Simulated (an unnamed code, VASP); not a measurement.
**One calculation of GaP2, two programs**

```
Ga P
1.0
     3.78854    0.00000    0.00000
    -1.89427    3.28098    0.00000
     0.00000    0.00000   10.10584
Ga P
2 4
Direct
  0.66667 0.33333 0.71026
  0.33333 0.66667 0.28974
  0.33333 0.66667 0.04136
  0.66667 0.33333 0.95864
  0.66667 0.33333 0.36731
  0.33333 0.66667 0.63269
```

Alike in both runs: functional PBE; k mesh 5 × 5 × 2; occupations gaussian, width 0.2 eV; no spin polarisation.

The unnamed code relaxed the structure, and its values are those at the end. VASP's run is a single point on that final structure, the one shown.

```csv
,VASP,unnamed code
version,VASP 6.6.1,unnamed code
potentials or method,"VASP PAW PBE potentials, release 64 (Ga_d, P)","scalar-relativistic, plane waves, PAW"
plane-wave cutoff (eV),520,420
valence electrons in the cell,46,46
```

VASP gave:

```
gap on the k mesh at the Fermi level (eV) : none
pressure (GPa)                            : 0.0
rms of the force components (eV/Å)        : 0.013
```

Task: Estimate the unnamed code's values.

Result: gap on the k mesh at the Fermi level (eV): none; pressure (GPa): 0.0; rms of the force components (eV/Å): 0.020.

A gap of «none» marks a metal or a gap that the smearing closes.

The k mesh is coarse, so the values compare programs but aren't converged.

Run times:

|  | unnamed code | VASP |
| --- | --- | --- |
| wall time | 9.3 s | not given |
| run on | 1 thread | 1 core |
| processor | Intel Xeon 6975P-C (Granite Rapids) | Intel Xeon 6975P-C (Granite Rapids) |
| launch command | `dft run input.yaml --threads 1 --pin off --max-ram 2560MiB --backend cpu --events-out ev --progress --plain --runs-dir out` | `mpirun -np 1 vasp_std > vasp.out` |

Each time is that of a single run on a shared host, so it is rough. The unnamed code's time covers its whole relaxation, of 5 steps. The unnamed code was a development build.
